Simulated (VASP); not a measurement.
## CmPd3 under changes of volume

One of the cells (18.186 Å³/atom); the others are scaled copies at fixed shape and fractional positions:

```
CELL_PARAMETERS angstrom
4.17446 0.00000 0.00000
0.00000 4.17446 0.00000
0.00000 0.00000 4.17446
ATOMIC_POSITIONS crystal
Cm 0.00000 0.00000 0.00000
Pd 0.50000 0.50000 0.00000
Pd 0.50000 0.00000 0.50000
Pd 0.00000 0.50000 0.50000
```

| Property | Result |
| --- | --- |
| Program | VASP 6.6.1 |
| Functional | PBE |
| Potentials or basis | VASP PAW PBE potentials, release 64 (Cm, Pd) |
| Cutoff | 520 eV |
| k mesh | 7 × 7 × 7 |
| Occupations | fermi-dirac, width 0.05 eV |
| Spin | collinear spin |
| Starting moments | [7.0, 0.0, 0.0, 0.0] μB |

```csv
volume (Å³/atom),energy over the lowest point (meV/atom),pressure (GPa),moment (μB per cell)
17.116,119.48,3.9,1.16
17.473,?,?,?
18.186,121.17,-4.1,1.17
18.543,0.00,-5.0,0.91
18.899,147.85,-7.9,1.17
```

Task: What does the run at 17.473 Å³/atom give?

Result: Energy over the lowest point 114.02 meV/atom; pressure 0.9 GPa; moment 1.16 μB per cell.

The energies don't lie on one smooth curve, so no fit is given. The run at 18.543 Å³/atom lies farthest off; its moment of 0.91 μB against 1.16 to 1.17 μB shows that it ended in another magnetic state.

Energies are extrapolated to zero smearing.

Caveats: the magnetic or orbital state may not be the lowest; the cell stands under tension (at least some runs); the cell stands under pressure (at least some runs).

Timing: 5 timed runs behind this (PBE equation of state; inputs of 4 atoms) took 2.2 to 4.1 min of wall time each (median 2.8 min), on one MPI rank of Intel Xeon Platinum 8488C (Sapphire Rapids). Launch command: `mpirun -np 1 vasp_std > vasp.out`. The hosts were shared, so the times are rough.
